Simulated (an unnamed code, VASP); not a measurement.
# Sr3Zn in VASP and in the unnamed code

File INCAR:

```
SYSTEM = Sr3Zn
PREC = Accurate
ENCUT = 520
EDIFF = 1E-6
ISMEAR = -1
SIGMA = 0.05
LREAL = .FALSE.
LASPH = .TRUE.
NELM = 60
ALGO = Normal
ISIF = 2
LWAVE = .FALSE.
LCHARG = .FALSE.
GGA = PE
NBANDS = 29
```

Contents of KPOINTS:

```
Automatic mesh
0
G
  4 4 4
  0 0 0
```

Contents of POSCAR:

```
Sr3Zn
1.0
    5.4799420000      0.0000000000      0.0000000000
    0.0000000000      5.4799420000      0.0000000000
    0.0000000000      0.0000000000      5.4799420000
Sr Zn
3 1
Direct
    0.4817516317      0.0000000000      0.5000000000
    0.5000000000      0.5000000000      0.0000000000
    0.0000000000      0.5000000000      0.5000000000
    0.0000000000      0.0000000000      0.0000000000
```

Input for the unnamed code:

```yaml
crystal:
  lattice:
    - [5.479942, 0.0, 0.0]
    - [0.0, 5.479942, 0.0]
    - [0.0, 0.0, 5.479942]
  atoms:
    - { symbol: Sr, position: [0.4817516316778535, 0.0, 0.5] }
    - { symbol: Sr, position: [0.5, 0.5, 0.0] }
    - { symbol: Sr, position: [0.0, 0.5, 0.5] }
    - { symbol: Zn, position: [0.0, 0.0, 0.0] }
kpoints:
  mp_grid:
    grid: [4, 4, 4]
hamiltonian:
  xc: pbe
scf:
  occupations:
    method: fermi_dirac
    width: 0.05
output:
  forces: true
```

Alike in both runs: task single point; functional PBE; k mesh 4 × 4 × 4; occupations fermi-dirac, width 0.05 eV; no spin polarisation.

```csv
,VASP,unnamed code
version,VASP 6.6.1,unnamed code
potentials or method,"VASP PAW PBE potentials, release 64 (Sr_sv, Zn)","plane waves, PAW"
plane-wave cutoff (eV),520,420
valence electrons in the cell,42,42
```

|  | VASP | unnamed code | unnamed code less VASP |
| --- | --- | --- | --- |
| rms of the force components (eV/Å) | 0.065 | 0.065 | -0.0002 |

Atom by atom the forces differ by 0.000 eV/Å (rms over components).
